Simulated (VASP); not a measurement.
Runs of VASP 6.6.1 on Ga2Si. The structure is that of space group P6/mmm (No. 191), or close to it. The cells are those of the table. 

```tsv
task	cell	k mesh	cutoff (eV)	gap on the mesh (eV)	pressure (GPa)	relaxed volume (Å³/atom)
relaxation of cell and atoms	relaxed from a = 4.550, b = 4.550, c = 3.028 Å, angles 90.0, 90.0, 120.0°, 3 atoms	6 × 6 × 6	500	none	0.0	17.83
single point	a = 4.796, b = 4.796, c = 2.685 Å, angles 90.0, 90.0, 120.0°, 3 atoms	12 × 12 × 18	520	none	0.1	-
relaxation of cell and atoms	relaxed from a = 4.814, b = 4.814, c = 2.660 Å, angles 90.0, 90.0, 120.0°, 3 atoms	12 × 12 × 18	600	none	0.0	(a)
single point	a = 4.814, b = 4.814, c = 2.660 Å, angles 90.0, 90.0, 120.0°, 3 atoms	6 × 6 × 6	500	none	0.1	-
```

Alike in all rows: level PBE; potentials or basis VASP PAW PBE potentials, release 64 (Ga_d, Si); no spin polarisation; smearing gaussian 0.1 eV.

Problem. Estimate the missing entries.

Solution. (a) 17.86.

Caveats: some runs use coarse meshes.

A k mesh can miss the band edges, and the runs leave out spin-orbit coupling on Ga.

A gap of «none» marks levels without a gap at the run's occupations.

Wall-clock times with 3 atoms in the input: PBE single point (2 runs), 32 s to 2.5 min each; PBE cell relaxation (2 runs), 3.2 to 14 min each. They ran on one MPI rank of Intel Xeon 8481C or Intel Xeon Platinum 8488C (Sapphire Rapids). The times give a sense of scale, and aren't a controlled comparison. The hosts were shared with other jobs, which can slow a run.
